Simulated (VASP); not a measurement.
Ti3SnO8: single point with PBE

Ti3SnO8:

```
CELL_PARAMETERS angstrom
3.83979 -0.00032 -0.00017
-0.00034 3.83973 -0.00026
-0.00042 -0.00065 10.03924
ATOMIC_POSITIONS crystal
Ti 0.99976 0.00016 0.00001
Ti 0.00024 0.50020 0.23726
Ti 0.49983 0.99985 0.76275
Sn 0.50014 0.49987 0.50000
O 0.00020 0.00012 0.19743
O 0.49974 0.49991 0.71671
O 0.00014 0.49973 0.43909
O 0.49987 0.00014 0.95989
O 0.99987 0.50010 0.04011
O 0.50023 0.99987 0.56090
O 0.99986 0.99980 0.80257
O 0.50013 0.50026 0.28329
```

```
Program             : VASP 6.6.1
Task                : single point
Functional          : PBE
Potentials or basis : VASP PAW PBE potentials, release 64 (Ti_sv, Sn_d, O)
Cutoff              : 520 eV
k mesh              : 4 × 4 × 2
Occupations         : gaussian, width 0.1 eV
Spin                : no spin polarisation
```

```
Pressure               : 0.6 GPa
Largest force          : 0.028 eV/Å
Band gap on the k mesh : 2.11 eV (least direct gap 2.27 eV)
```

Forces in eV/Å, atoms in the order of the input:
```
Ti   0.001 -0.001 -0.002
Ti  -0.001  0.000  0.009
Ti   0.000  0.000 -0.010
Sn   0.001 -0.002  0.000
O   -0.001  0.001  0.027
O    0.001 -0.001  0.008
O    0.000  0.001  0.007
O    0.001  0.000  0.028
O    0.000 -0.001 -0.027
O   -0.001  0.001 -0.006
O   -0.001  0.002 -0.027
O    0.000 -0.001 -0.008
```

Stress tensor (GPa, compression positive):
```
0.57 0.01 0.01
0.01 0.58 0.01
0.01 0.01 0.68
```

Levels at points of the mesh, in eV from the valence-band top:
```
           k point  band 46  band 47  band 48  band 49  band 50  band 51  band 52  band 53
(0.00, 0.00, 0.00)    -0.42    -0.42    -0.16    -0.16     2.11     2.43     2.64     3.48
(0.50, 0.00, 0.00)    -0.95    -0.87    -0.63    -0.32     3.21     3.25     3.25     3.43
(0.00, 0.50, 0.00)    -0.95    -0.87    -0.63    -0.32     3.21     3.25     3.25     3.43
(0.50, 0.50, 0.00)    -0.44    -0.11     0.00     0.00     3.00     3.33     3.36     3.36
(0.00, 0.00, 0.50)    -0.33    -0.33    -0.19    -0.19     2.11     2.43     2.64     3.58
(0.50, 0.00, 0.50)    -0.87    -0.83    -0.65    -0.43     3.20     3.21     3.27     3.42
(0.00, 0.50, 0.50)    -0.87    -0.83    -0.65    -0.43     3.20     3.21     3.27     3.42
(0.50, 0.50, 0.50)    -0.44    -0.09    -0.09    -0.03     3.17     3.25     3.39     3.39
```

Run time: 3.1 min on 1 thread of Intel(R) Xeon(R) Platinum 8488C (Sapphire Rapids), on a shared host, peak memory 0.33 GiB.

Caveat: spin-orbit coupling is left out, which moves the levels of the heavy elements. A k mesh can miss the band edges.
